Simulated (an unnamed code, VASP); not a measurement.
**Ta: VASP beside the unnamed code**

The input INCAR:

```
  PREC = Accurate
  ENCUT = 400
  EDIFF = 1E-6
  ISMEAR = 0
  SIGMA = 0.1
  LREAL = F
  LASPH = T
  NELM = 120
  ALGO = Normal
  ISIF = 2
  LWAVE = F
  LCHARG = T
  LDIPOL = T
  IDIPOL = 3
  DIPOL = 0.5 0.5 0.454
  GGA = PE
  IVDW = 12
  LELF = T
  LVHAR = T
  LVACPOTAV = T
  NBANDS = 78
  GGA_COMPAT = F
  NELMDL = -8
```

The input KPOINTS:

```
Automatic mesh
0
Gamma
  4 4 1
```

File POSCAR:

```
Ta
1.0
    5.6896945745      0.0000000000      0.0000000000
   -1.8965648582      5.3642954887      0.0000000000
    0.0000000000      0.0000000000     22.6456161666
Ta
12
Direct
    0.2500000000      0.2500000000      0.3532692571
    0.2500000000      0.7500000000      0.3532692571
    0.7500000000      0.2500000000      0.3532692571
    0.7500000000      0.7500000000      0.3532692571
    0.5005143910      0.5005357695      0.4545295917
    0.5007708320      0.0000036120      0.4529909094
    0.0001363225      0.5007347455      0.4530293712
    0.0005870348      0.0006623065      0.4534251215
    0.7550019045      0.7559660003      0.5589954224
    0.7474778913      0.2479028263      0.5518804364
    0.2506961968      0.7466907976      0.5519308901
    0.2433913187      0.2455212631      0.5537868129
```

Input for the unnamed code:

```yaml
crystal:
  lattice:
    - [5.6896945745, 0.0, 0.0]
    - [-1.8965648582, 5.3642954887, 0.0]
    - [0.0, 0.0, 22.6456161666]
  atoms:
    - { symbol: Ta, position: [0.25, 0.25, 0.3532692571] }
    - { symbol: Ta, position: [0.25, 0.75, 0.3532692571] }
    - { symbol: Ta, position: [0.75, 0.25, 0.3532692571] }
    - { symbol: Ta, position: [0.75, 0.75, 0.3532692571] }
    - { symbol: Ta, position: [0.500514391, 0.5005357695, 0.4545295917] }
    - { symbol: Ta, position: [0.500770832, 3.612e-06, 0.4529909094] }
    - { symbol: Ta, position: [0.0001363225, 0.5007347455, 0.4530293712] }
    - { symbol: Ta, position: [0.0005870348, 0.0006623065, 0.4534251215] }
    - { symbol: Ta, position: [0.7550019045, 0.7559660003, 0.5589954224] }
    - { symbol: Ta, position: [0.7474778913, 0.2479028263, 0.5518804364] }
    - { symbol: Ta, position: [0.2506961968, 0.7466907976, 0.5519308901] }
    - { symbol: Ta, position: [0.2433913187, 0.2455212631, 0.5537868129] }
basis:
  ecutwfc: 420
kpoints:
  mp_grid: { grid: [4, 4, 1] }
hamiltonian:
  xc: pbe
  dispersion: d3bj
scf:
  occupations: { method: gaussian, width: 0.1 }
output:
  forces: true
  eigenvalues: true
  write_density: true
  volumetric_format: npy
efield:
  axis: 3
  dipole_correction: true
  ramp_width: 0.04
```

Alike in both runs: task single point; functional PBE; dispersion D3(BJ); k mesh 4 × 4 × 1; occupations gaussian, width 0.1 eV; no spin polarisation.

```csv
,VASP,unnamed code
version,VASP 6.6.1,unnamed code
potentials or method,"VASP PAW PBE potentials, release 64 (Ta_pv)","scalar-relativistic, plane waves, PAW"
plane-wave cutoff (eV),400,420
valence electrons in the cell,132,156
```

```csv
,VASP,unnamed code,unnamed code less VASP
gap on the k mesh at the Fermi level (eV),none,none,-
rms of the force components (eV/Å),0.170,0.170,-0.0004
"work function, face that differs most (eV)",4.76,4.76,+0.002
```

Atom by atom the forces differ by 0.003 eV/Å (rms over components). A gap of «none» marks a metal or a gap that the smearing closes. VASP's potentials hold 132 valence electrons a cell and the unnamed code's 156, so a difference there can come from the potentials and not from the codes.

Spin-orbit coupling is off throughout.

How long it took:

|  | VASP | unnamed code |
| --- | --- | --- |
| wall time | not given | 12 s |
| run on | 1 core | 4 threads |
| processor | virtual AMD Turin | Arm Neoverse V2 |
| launch command | `mpirun -np 1 vasp_std > vasp.out` | `dft run input.yaml --threads 4 --pin off --max-ram 10240MiB --backend cpu --events-out ev --progress --plain --runs-dir out` |

Each run was timed once on a shared host, so it is rough. A time includes anything else that the run computed. The unnamed code was a development build.
